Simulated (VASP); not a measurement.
Runs of VASP 6.6.1 on Cs3SeBr. The structure is that of space group Pm-3m (No. 221), or close to it. The cells are those of the table. 

```tsv
cell	smearing	gap on the mesh (eV)	pressure (GPa)
a = 6.882 Å, 5 atoms	gaussian 0.02 eV	1.16	-0.4
a = 7.275 Å, 5 atoms	gaussian 0.05 eV	1.26	-1.2
a = 7.300 Å, 5 atoms	gaussian 0.05 eV	1.26	-1.2
a = 6.754 Å, 5 atoms	gaussian 0.05 eV	1.10	(a)
```

Alike in all rows: task single point; level PBEsol; potentials or basis VASP PAW PBE potentials, release 64 (Br, Se, Cs_sv); no spin polarisation; k mesh 4 × 4 × 4; cutoff (eV) 500.

Problem. Estimate the missing entries.

Solution. (a) 0.0.

Caveats: the PAW data sets were made with another functional, which shifts forces and pressure a little; spin-orbit coupling is left out, which moves the levels of the heavy elements.

A k mesh can miss the band edges, and the runs leave out spin-orbit coupling on Br, Cs, Se.

Time and hardware: 4 timed runs behind this (PBEsol single point; inputs of 5 atoms) took 94 s to 2.3 min of wall time each, on one MPI rank of Intel Xeon 8481C. Launch command: `mpirun -np 1 vasp_std > vasp.out`. The hosts were shared with other jobs, which can slow a run.
